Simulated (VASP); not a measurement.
# Mo2H (C2/m) in VASP: single point with PBE

Aim: the single point of Mo2H with PBE.

Everything below comes from runs of VASP 6.6.1. Logs are shortened: lines on timing, memory, paths and dates and some standing lists are left out, and cuts for length are marked.

### Step 1. The cell of the first run

The structure is monoclinic, space group C2/m (No. 12). The conventional cell has a = 4.631 Å, b = 3.098 Å, c = 4.789 Å, α = 90.00°, β = 98.99°, γ = 90.00°. Mo (site symmetry m) has 3 H at 2.03 to 2.14 Å and 6 Mo at 2.67 to 2.79 Å within 2.8 Å. H (site symmetry 2/m) has 6 Mo at 2.03 to 2.14 Å and 4 H at 2.79 Å within 2.8 Å.

### Step 2. Single point, PBE

File INCAR:

```
ALGO = Normal
EDIFF = 1E-6
ENCUT = 520
GGA = PE
ISIF = 2
ISMEAR = 0
LASPH = T
LCHARG = F
LREAL = F
LWAVE = F
NBANDS = 22
NELM = 100
PREC = Accurate
SIGMA = 0.1
```

File KPOINTS:

```
k-points
0
Gamma
  16 16 10
```

File POSCAR:

```
Mo2H
1.0
    2.3144758356     -1.5488786711     -0.0757268699
    2.3144758356      1.5488786711     -0.0757268699
   -0.5928841763      0.0000000000      4.7520426013
Mo H
2 1
Direct
    0.7966347498      0.7966347498      0.7302803743
    0.2033652502      0.2033652502      0.2697196257
    0.5000000000      0.5000000000      0.0000000000
```

Potentials or basis: VASP PAW PBE potentials, release 64 (Mo_sv, H).

Started as:

```
$ cat potpaw_PBE.64/Mo_sv/POTCAR potpaw_PBE.64/H/POTCAR > POTCAR
$ mpirun -np 1 vasp_std > vasp.out
```

OUTCAR:

```text
EDIFF = 1E-6
   ENCUT = 520
   GGA = PE
   ISIF = 2
   ISMEAR = 0
   LASPH = T
   LREAL = F
   NELM = 100
   PREC = Accurate

 ion  position               nearest neighbor table
   1  0.797  0.797  0.730-   3 2.03   3 2.14   3 2.14   2 2.67   2 2.67   2 2.95   2 3.10   2 3.10
                             2 3.12   2 3.24
   2  0.203  0.203  0.270-   3 2.03   3 2.14   3 2.14   1 2.67   1 2.67   1 2.95   1 3.10   1 3.10
                             1 3.12   1 3.24
   3  0.500  0.500  0.000-   1 2.03   2 2.03   2 2.14   2 2.14   1 2.14   1 2.14

  LATTYP: Found a base centered monoclinic cell.
 ALAT       =     4.6314287007
 B/A-ratio  =     0.6688556690
 C/A-ratio  =     1.0339973716
 COS(beta)  =    -0.1561877219

  Lattice vectors:

 A1 = (   2.3144758356,  -1.5488786711,  -0.0757268699)
 A2 = (   2.3144758356,   1.5488786711,  -0.0757268699)
 A3 = (  -0.5928841763,   0.0000000000,   4.7520426013)

Analysis of symmetry for initial positions (statically):
=====================================================================
 Subroutine PRICEL returns:
 Original cell was already a primitive cell.

 Routine SETGRP: Setting up the symmetry group for a
 base centered monoclinic supercell.

 Subroutine GETGRP returns: Found  4 space group operations
 (whereof  4 operations were pure point group operations)
 out of a pool of  4 trial point group operations.

The static configuration has the point symmetry C_2h.

Analysis of symmetry for dynamics (positions and initial velocities):
=====================================================================
 Subroutine PRICEL returns:
 Original cell was already a primitive cell.

 Routine SETGRP: Setting up the symmetry group for a
 base centered monoclinic supercell.

 Subroutine GETGRP returns: Found  4 space group operations
 (whereof  4 operations were pure point group operations)
 out of a pool of  4 trial point group operations.

The dynamic configuration has the point symmetry C_2h.

 Subroutine INISYM returns: Found  4 space group operations
 (whereof  4 operations are pure point group operations),
 and found     1 'primitive' translations

----------------------------------------------------------------------------------------

                                     Primitive cell

  volume of cell :      33.9316

  direct lattice vectors                    reciprocal lattice vectors
     2.314475836 -1.548878671 -0.075726870     0.216917119 -0.322814181  0.027063463
     2.314475836  1.548878671 -0.075726870     0.216917119  0.322814181  0.027063463
    -0.592884176  0.000000000  4.752042601     0.006913429  0.000000000  0.211298371

  length of vectors
     2.785957302  2.785957302  4.788885103     0.389864673  0.389864673  0.211411441

  position of ions in fractional coordinates (direct lattice)
     0.796634750  0.796634750  0.730280374
     0.203365250  0.203365250  0.269719626
     0.500000000  0.500000000  1.000000000

  ion indices of the primitive-cell ions
   primitive index   ion index
                 1           1
                 2           2
                 3           3

----------------------------------------------------------------------------------------

 KPOINTS: k-points

Automatic generation of k-mesh.
 Grid dimensions read from file:
 generate k-points for:   16   16   10

 Generating k-lattice:

  Cartesian coordinates                     Fractional coordinates (reciprocal lattice)
     0.013557320 -0.020175886  0.001691466     0.062500000  0.000000000  0.000000000
     0.013557320  0.020175886  0.001691466     0.000000000  0.062500000  0.000000000
     0.000691343  0.000000000  0.021129837     0.000000000  0.000000000  0.100000000

  Length of vectors
     0.024366542  0.024366542  0.021141144

  Shift w.r.t. Gamma in fractional coordinates (k-lattice)
     0.000000000  0.000000000  0.000000000

 Subroutine IBZKPT returns following result:
 ===========================================

 Found    690 irreducible k-points:

 Following reciprocal coordinates:
            Coordinates               Weight
  0.000000  0.000000  0.000000      1.000000
  0.062500  0.000000 -0.000000      4.000000
  0.125000  0.000000 -0.000000      4.000000
  0.187500  0.000000 -0.000000      4.000000
  0.250000  0.000000 -0.000000      4.000000
  0.312500  0.000000 -0.000000      4.000000
[... 16 lines left out ...]
 -0.125000  0.062500  0.000000      4.000000
 -0.062500  0.062500  0.000000      2.000000
 [... further k-points ...]
   k-points           NKPTS =    690   k-points in BZ     NKDIM =    690   number of bands    NBANDS=     22
   number of dos      NEDOS =    301   number of ions     NIONS =      3
   total plane-waves  NPLWV =  20736
   dimension x,y,z NGX =    24 NGY =   24 NGZ =   36
   dimension x,y,z NGXF=    48 NGYF=   48 NGZF=   72
   ions per type =               2   1
   NGX,Y,Z   is equivalent  to a cutoff of  14.32, 14.32, 12.50 a.u.
   NGXF,Y,Z  is equivalent  to a cutoff of  28.64, 28.64, 24.99 a.u.
 SYSTEM =  unknown system
   PREC   = accura    normal or accurate (medium, high low for compatibility)
   ISTART =      0    job   : 0-new  1-cont  2-samecut
   ICHARG =      2    charge: 1-file 2-atom 10-const
   ISPIN  =      1    spin polarized calculation?
   LNONCOLLINEAR =      F non collinear calculations
   LSORBIT =      F    spin-orbit coupling
   LASPH  =      T    aspherical Exc in radial PAW
   ENCUT  =  520.0 eV  38.22 Ry    6.18 a.u.   5.18  5.18  8.90*2*pi/ulx,y,z
   NELM   =    100;   NELMIN=  2; NELMDL= -5     # of ELM steps
   EDIFF  = 0.1E-05   stopping-criterion for ELM
   LREAL  =      F    real-space projection
   EDIFFG = 0.1E-04   stopping-criterion for IOM
   NSW    =      0    number of steps for IOM
   IBRION =     -1    ionic relax: 0-MD 1-quasi-New 2-CG
   NFREE  =      0    steps in history (QN), initial steepest desc. (CG)
   ISIF   =      2    stress and relaxation
   ISYM   =      2    0-nonsym 1-usesym 2-fastsym
   POTIM  = 0.5000    time-step for ionic-motion
   TEBEG  =    0.0;   TEEND  =   0.0 temperature during run
   PSTRESS=    0.0 pullay stress
   NELECT =      29.0000    total number of electrons
   NUPDOWN=      -1.0000    fix difference up-down
   EMIN   =  10.00;   EMAX   =-10.00  energy-range for DOS
   EFERMI =   0.00;   METHOD = LEGACY
   ISMEAR =     0;   SIGMA  =   0.10  broadening in eV -4-tet -1-fermi 0-gaus
   EFERMI_NEDOS =   21; number of points for ismear=-14 and -15
   IALGO  =     38    algorithm
   IMIX   =      4    mixing-type and parameters
     AMIX     =   0.40;   BMIX     =  1.00
     AMIX_MAG =   1.60;   BMIX_MAG =  1.00
  volume/ion in A,a.u.               =      11.31        76.33
  Fermi-wavevector in a.u.,A,eV,Ry     =   1.553601  2.935880 32.840063  2.413677
  Thomas-Fermi vector in A             =   2.657808
   LORBIT       =      0    0 simple, 1 ext, 2 COOP (PROOUT), +10 PAW based schemes
   GGA     = PE    functional components
   LHFCALC =     F    Hartree Fock is set to
   AEXX    =    0.0000 exact exchange contribution
   IVDW    =     0    specifies the selected vdW correction
   LEPSILON=     F    determine dielectric tensor
   LRPA    =     F    only Hartree local field effects (RPA)
 non-spin polarized calculation
 Gauss-broadening in eV      SIGMA  =   0.10
  energy-cutoff  :      520.00
  volume of cell :       33.93
 maximum number of plane-waves:       928
 NGX is ok and might be reduce to    24
   NGX = 11   NGY = 11   NGZ = 17

 number of electron      29.0000000 magnetization

 Free energy of the ion-electron system (eV)
  ---------------------------------------------------
  ext. energy  EPLUGINS =         0.00000000
  ---------------------------------------------------
  free energy    TOTEN  =       -24.90545263 eV

  energy without entropy =      -24.89464837  energy(sigma->0) =      -24.90005050

 E-fermi :  11.8976     XC(G=0): -13.2146

 val. band max:       11.8953422001   @ k =  -0.1250   0.1250   0.3000
 cond. band min:      11.8981960931   @ k =   0.4375   0.1250   0.3000
 fundamental gap:      0.0028538930
 Fermi energy:        11.8975635635

 k-point     1 :       0.0000    0.0000    0.0000
  band No.  band energies     occupation
      1     -49.2849      2.00000
      2     -49.0780      2.00000
      3     -23.8817      2.00000
      4     -22.9930      2.00000
      5     -22.7435      2.00000
      6     -22.7237      2.00000
[... 14 lines left out ...]
     21      20.4039      0.00000
     22      21.2370      0.00000

 k-point     2 :       0.0625    0.0000   -0.0000
  band No.  band energies     occupation
      1     -49.2787      2.00000
      2     -49.0756      2.00000
      3     -23.8681      2.00000
      4     -23.0169      2.00000
      5     -22.7572      2.00000
      6     -22.7440      2.00000
[... 14 lines left out ...]
     21      20.4254      0.00000
     22      21.3103      0.00000

 k-point     3 :       0.1250    0.0000   -0.0000
  band No.  band energies     occupation
      1     -49.2608      2.00000
      2     -49.0689      2.00000
      3     -23.8286      2.00000
      4     -23.0900      2.00000
      5     -22.8454      2.00000
      6     -22.7894      2.00000
[... 14 lines left out ...]
     21      20.4307      0.00000
     22      21.4454      0.00000

 k-point     4 :       0.1875    0.0000   -0.0000
  band No.  band energies     occupation
      1     -49.2331      2.00000
      2     -49.0596      2.00000
      3     -23.7678      2.00000
      4     -23.2097      2.00000
      5     -22.9948      2.00000
      6     -22.8440      2.00000
[... 14 lines left out ...]
     21      20.2867      0.00000
     22      21.5044      0.00000

 k-point     5 :       0.2500    0.0000   -0.0000
  band No.  band energies     occupation
      1     -49.1987      2.00000
      2     -49.0502      2.00000
      3     -23.6950      2.00000
      4     -23.3591      2.00000
      5     -23.1636      2.00000
      6     -22.8996      2.00000
[... 14 lines left out ...]
     21      19.9335      0.00000
     22      21.4986      0.00000

 k-point     6 :       0.3125    0.0000   -0.0000
  band No.  band energies     occupation
      1     -49.1615      2.00000
      2     -49.0433      2.00000
      3     -23.6342      2.00000
      4     -23.5110      2.00000
      5     -23.3051      2.00000
      6     -22.9563      2.00000
[... 14 lines left out ...]
     21      19.5386      0.00000
     22      21.4370      0.00000

 k-point     7 :       0.3750    0.0000   -0.0000
  band No.  band energies     occupation
      1     -49.1257      2.00000
      2     -49.0417      2.00000
      3     -23.6473      2.00000
      4     -23.6318      2.00000
      5     -23.3468      2.00000
      6     -23.0172      2.00000
[... 324 lines left out ...]
      6     -23.0123      2.00000
[... 14 lines left out ...]
     21      19.6428      0.00000
     22      21.2809      0.00000

 k-point    21 :      -0.2500    0.0625    0.0000
  band No.  band energies     occupation
      1     -49.1804      2.00000
      2     -49.0519      2.00000
      3     -23.6594      2.00000
      4     -23.3969      2.00000
      5     -23.1800      2.00000
      6     -22.9520      2.00000
[... 14 lines left out ...]
     21      19.9482      0.00000
     22      21.3783      0.00000

 k-point    22 :      -0.1875    0.0625    0.0000
  band No.  band energies     occupation
      1     -49.2164      2.00000
      2     -49.0598      2.00000
      3     -23.7295      2.00000
      4     -23.2585      2.00000
      5     -23.0235      2.00000
      6     -22.8871      2.00000
[... 14 lines left out ...]
     21      20.2826      0.00000
     22      21.3677      0.00000

 k-point    23 :      -0.1250    0.0625    0.0000
  band No.  band energies     occupation
      1     -49.2469      2.00000
      2     -49.0679      2.00000
      3     -23.7954      2.00000
      4     -23.1438      2.00000
      5     -22.8770      2.00000
      6     -22.8183      2.00000
[... 14 lines left out ...]
     21      20.4588      0.00000
     22      21.3150      0.00000

 k-point    24 :      -0.0625    0.0625    0.0000
  band No.  band energies     occupation
      1     -49.2684      2.00000
      2     -49.0737      2.00000
      3     -23.8437      2.00000
      4     -23.0631      2.00000
      5     -22.7799      2.00000
      6     -22.7635      2.00000
[... 14 lines left out ...]
     21      20.4681      0.00000
     22      21.2655      0.00000

 [... further k-points ...]

------------------------ aborting loop because EDIFF is reached ----------------------------------------

  FORCE on cell =-STRESS in cart. coord.  units (eV):
  Direction    XX          YY          ZZ          XY          YZ          ZX
  --------------------------------------------------------------------------------------
  -------------------------------------------------------------------------------------
  Total        0.0849352      0.0953145      0.1035509      0.0000000      0.0000000     -0.0085783
  in kB        4.0104628      4.5005510      4.8894550      0.0000000      0.0000000     -0.4050478
  external PRESSURE =       4.4668230 kB  Pullay stress =       0.0000000 kB

 VOLUME and BASIS-vectors are now :
 -----------------------------------------------------------------------------
  energy-cutoff  :      520.00
  volume of cell :       33.93
      direct lattice vectors                 reciprocal lattice vectors
     2.314475836 -1.548878671 -0.075726870     0.216917119 -0.322814181  0.027063463
     2.314475836  1.548878671 -0.075726870     0.216917119  0.322814181  0.027063463
    -0.592884176  0.000000000  4.752042601     0.006913429  0.000000000  0.211298371

 POSITION                                       TOTAL-FORCE (eV/Angst)
 -----------------------------------------------------------------------------------
      3.25461      0.00000      3.34967         0.004208     -0.000000      0.004886
      0.78146      0.00000      1.25092        -0.004208     -0.000000     -0.004886
      2.31448      0.00000     -0.07573         0.000000      0.000000      0.000000
 -----------------------------------------------------------------------------------
    total drift:                               -0.000000     -0.000000      0.000000

  FREE ENERGIE OF THE ION-ELECTRON SYSTEM (eV)
  ---------------------------------------------------
  free  energy   TOTEN  =       -24.9054526330 eV

  energy  without entropy=      -24.8946483737  energy(sigma->0) =      -24.90005050
```

Wall time 4.2 min (1 thread of AMD EPYC 9R45 (Zen 5), shared host); peak memory 0.47 GiB.

What came out:

| Quantity | Value |
| --- | --- |
| Free energy | -24.9055 eV |
| Pressure | 0.4 GPa |
| Largest force | 0.006 eV/Å |
| Band gap on the k mesh | zero (an odd number of electrons rules out a gap without spin polarisation) |

Forces in eV/Å, atoms in the order of the input:
```
Mo   0.004  0.000  0.005
Mo  -0.004  0.000 -0.005
H    0.000  0.000  0.000
```
